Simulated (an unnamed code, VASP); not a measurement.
Ti in VASP and in the unnamed code

```
CELL_PARAMETERS angstrom
2.90044 0.00000 0.00000
-1.45022 2.51185 0.00000
0.00000 0.00000 4.45326
ATOMIC_POSITIONS crystal
Ti 0.33333 0.66667 0.25000
Ti 0.66667 0.33333 0.75000
```

Change from the starting cell: strain along c alone, the other axes held, atoms relaxed: -3.0 %.

Alike in both runs: task single point; functional PBEsol; k mesh 24 × 24 × 12; occupations gaussian, width 0.1 eV; no spin polarisation.

|  | VASP | unnamed code |
| --- | --- | --- |
| version | VASP 6.6.1 | unnamed code |
| potentials or method | VASP PAW PBE potentials, release 64 (Ti_sv) | scalar-relativistic, plane waves, PAW |
| plane-wave cutoff (eV) | 520 | 420 |
| valence electrons in the cell | 24 | 24 |

|  | VASP | unnamed code | unnamed code less VASP |
| --- | --- | --- | --- |
| gap on the k mesh at the Fermi level (eV) | none | none | - |
| pressure (GPa) | 3.7 | 3.9 | +0.27 |
| traceless stress, the component that is largest in VASP (GPa) | 2.44 | 2.45 | +0.007 |

VASP's potentials were made for PBE, not for PBEsol. A gap of «none» marks a metal or a gap that the smearing closes.

How long it took:

|  | VASP | unnamed code |
| --- | --- | --- |
| wall time | not given | 6.6 s |
| run on | 1 core | 1 thread |
| processor | Intel Xeon 8259CL | Intel Xeon 6975P-C (Granite Rapids) |
| launch command | `mpirun -np 1 vasp_std > vasp.out` | `dft run input.yaml --threads 1 --pin off --max-ram 2560MiB --backend cpu --events-out ev --progress --plain --runs-dir out` |

Each time is that of a single run on a shared host, so it is rough. A run may also have computed things that aren't shown. The unnamed code was a development build.
